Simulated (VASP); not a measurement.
Set up this calculation in VASP 6.6.1, as the native input.

* Task: single point
* Functional: PBE
* Potentials or basis: VASP PAW PBE potentials, release 64 (Ag, Mn_pv)
* Cutoff: 520 eV
* k mesh: 7 × 11 × 7
* Occupations: fermi-dirac, width 0.1 eV
* Spin: no spin polarisation
* Dipole correction: no
* k mesh for the DOS: 11 × 17 × 11
* Occupations for the DOS: tetrahedron
* Further INCAR settings: ALGO = Normal; EDIFF = 1e-06

MnAg:

```
Ag Mn
1.0
     4.64005    0.00000    0.00000
     0.00000    2.99173    0.00000
     0.00000    0.00000    4.89212
Ag Mn
2 2
Direct
  0.25000 0.00000 0.17700
  0.75000 0.00000 0.82300
  0.25000 0.50000 0.68200
  0.75000 0.50000 0.31800
```

These files were run (other wordings do the same):

POSCAR

```
MnAg
1.0
    4.6400540000      0.0000000000      0.0000000000
    0.0000000000      2.9917320000      0.0000000000
    0.0000000000      0.0000000000      4.8921230000
Ag Mn
2 2
Direct
    0.2500000000      0.0000000000      0.1770000000
    0.7500000000      0.0000000000      0.8230000000
    0.2500000000      0.5000000000      0.6820000000
    0.7500000000      0.5000000000      0.3180000000
```

INCAR.step1

```
PREC = Accurate
ENCUT = 520
EDIFF = 1E-6
ISMEAR = -1
SIGMA = 0.1
LREAL = False
LASPH = True
NELM = 60
ALGO = Normal
ISIF = 2
LWAVE = False
LCHARG = True
LMAXMIX = 4
GGA = PE
NBANDS = 32
```

KPOINTS.step1

```
Automatic mesh
0
Gamma
  7 11 7
```

INCAR.step2

```
PREC = Accurate
ENCUT = 520
EDIFF = 1E-6
ISMEAR = -5
SIGMA = 0.1
LREAL = False
LASPH = True
NELM = 60
ALGO = Normal
ISIF = 2
LWAVE = False
LCHARG = False
LMAXMIX = 4
GGA = PE
LORBIT = 11
NEDOS = 2001
ICHARG = 11
```

KPOINTS.step2

```
Automatic mesh
0
Gamma
  11 17 11
```

Potentials or basis: VASP PAW PBE potentials, release 64 (Ag, Mn_pv).

Run with:

```console
$ cat potpaw_PBE.64/Ag/POTCAR potpaw_PBE.64/Mn_pv/POTCAR > POTCAR
$ cp INCAR.step1 INCAR
$ cp KPOINTS.step1 KPOINTS
$ mpirun -np 1 vasp_std > vasp.out
$ cp INCAR.step2 INCAR
$ cp KPOINTS.step2 KPOINTS
$ mpirun -np 1 vasp_std > vasp.out
```

It gave:

```
Valence electrons inside the program's atomic spheres : Ag 9.88; Mn 11.41
```

Caveat: the run has no spin polarisation.

Run time: 7.1 min on 1 thread of Intel(R) Xeon(R) Platinum 8259CL CPU @ 2.50GHz (Skylake/Cascade Lake) (shared host), peak memory 0.61 GiB.
